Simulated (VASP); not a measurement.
**TaS2: single point with PBE+D3(BJ)**

System: TaS2, a slab with vacuum.

```
Ta S
1.0
     3.21000    0.00000    0.00000
    -1.60500    2.77994    0.00000
     0.00000    0.00000   32.00000
Ta S
1 2
Direct
  0.00000 0.00000 0.50000
  0.33333 0.66667 0.54569
  0.66667 0.33333 0.45431
```

* Program: VASP 6.6.1
* Task: single point
* Functional: PBE
* Dispersion: D3(BJ)
* Potentials or basis: VASP PAW PBE potentials, release 64 (Ta_pv, S)
* Cutoff: 400 eV
* k mesh: 15 × 15 × 1
* Occupations: gaussian, width 0.1 eV
* Spin: no spin polarisation
* Dipole correction: yes
* Further INCAR settings: ALGO = Normal; EDIFF = 1e-06; NBANDS = 18; NELMDL = -8

```
Largest force              : 2.689 eV/Å
Band gap on the k mesh     : zero (an odd number of electrons rules out a gap without spin polarisation)
Dispersion energy per atom : -0.316 eV
```

Forces in eV/Å, atoms in the order of the input:
```
Ta   0.000  0.000  0.000
S    0.000  0.000  2.689
S    0.000  0.000 -2.689
```

Levels at points of the mesh, in eV from the Fermi level:
| k point | band 8 | band 9 | band 10 | band 11 | band 12 | band 13 | band 14 | band 15 |
| --- | --- | --- | --- | --- | --- | --- | --- | --- |
| (0.00, 0.00, 0.00) | -4.30 | -2.86 | -0.53 | -0.53 | 0.10 | 0.10 | 0.41 | 4.45 |

Run time: 3.8 min on 1 thread of Intel Xeon 8481C (shared host), peak memory 0.38 GiB.

Caveat: spin-orbit coupling is left out, which moves the levels of the heavy elements; an odd number of electrons without spin polarisation forces a metal; a magnetic or distorted state may lie lower.
